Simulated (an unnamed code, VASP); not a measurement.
## Two plane-wave programs on Sb

The input POSCAR:

```
Sb
1.0
    4.1051829901      0.0000000000      0.0000000000
   -2.0525914950      3.4485369739      0.0000000000
    0.0000000000      0.0000000000     26.8552477996
Sb
2
Direct
    0.3318483307      0.6636966613      0.3145893443
    0.6681516693      0.3363033387      0.3753176727
```

The input INCAR.step1:

```
ALGO = Normal
DIPOL = 0.5 0.5 0.345
EDIFF = 1E-5
ENCUT = 520
GGA = PE
IDIPOL = 3
ISIF = 2
ISMEAR = 0
LASPH = T
LCHARG = F
LDIPOL = T
LREAL = F
LWAVE = T
NBANDS = 12
NELM = 80
PREC = Accurate
SIGMA = 0.01
```

The input INCAR.step2:

```
ALGO = Normal
DIPOL = 0.5 0.5 0.345
EDIFF = 1E-6
ENCUT = 520
GGA = PE
HFSCREEN = 0.2079
IDIPOL = 3
ISIF = 2
ISMEAR = 0
ISTART = 1
LASPH = T
LCHARG = F
LDIPOL = T
LHFCALC = T
LREAL = F
LWAVE = F
NBANDS = 12
NELM = 80
PREC = Accurate
PRECFOCK = Normal
SIGMA = 0.01
```

Contents of KPOINTS:

```
k-points
0
Gamma
  6 6 1
```

Input for the unnamed code:

```yaml
crystal:
  lattice:
    - [4.1051829901, 0.0, 0.0]
    - [-2.052591495, 3.4485369739, 0.0]
    - [0.0, 0.0, 26.8552477996]
  atoms:
    - { symbol: Sb, position: [0.3318483307, 0.6636966613, 0.3145893443] }
    - { symbol: Sb, position: [0.6681516693, 0.3363033387, 0.3753176727] }
  periodic: [true, true, false]
kpoints:
  mp_grid: { grid: [6, 6, 1] }
  band_path:
    path:
      - [0.0, 0.0, 0.0]
      - [0.5, 0.0, 0.0]
      - [0.3333333333, 0.3333333333, 0.0]
      - [0.0, 0.309896, 0.0]
    npoints: 1
hamiltonian:
  xc: hse06
scf:
  occupations: { method: fixed }
  n_extra_bands: 4
output:
  forces: true
  stress: true
  eigenvalues: true
```

Change from the starting cell: uniaxial_y strain -3.0%.

Alike in both runs: task single point; functional HSE06; k mesh 6 × 6 × 1; no spin polarisation.

```csv
,VASP,unnamed code
version,VASP 6.6.1,unnamed code
potentials or method,"VASP PAW PBE potentials, release 64 (Sb)","plane waves, PAW"
plane-wave cutoff (eV),520,420
occupations,"gaussian, width 0.01 eV",fixed
valence electrons in the cell,10,30
```

```csv
,VASP,unnamed code,unnamed code less VASP
gap on the k mesh at the Fermi level (eV),1.47,1.42,-0.051
rms of the force components (eV/Å),0.133,0.067,-0.0654
```

Atom by atom the forces differ by 0.065 eV/Å (rms over components). VASP's potentials hold 10 valence electrons a cell and the unnamed code's 30, so a difference there can come from the potentials and not from the codes. The unnamed code's warnings: stress exchange threshold loose, stress scf threshold loose.

Spin-orbit coupling is off throughout.

Run times:

|  | unnamed code | VASP |
| --- | --- | --- |
| wall time | 229 s | not given |
| run on | 4 threads | 1 core |
| processor | Arm Neoverse V1 | Intel Xeon 8259CL |
| launch command | `dft run input.yaml --threads 4 --pin off --max-ram 5529MiB --backend cpu --events-out ev --progress --plain --runs-dir out` | `mpirun -np 1 vasp_std > vasp.out` |

Each run was timed once on a shared host, so it is rough. A time includes anything else that the run computed. The unnamed code was a development build. These times show the scale of the cost.
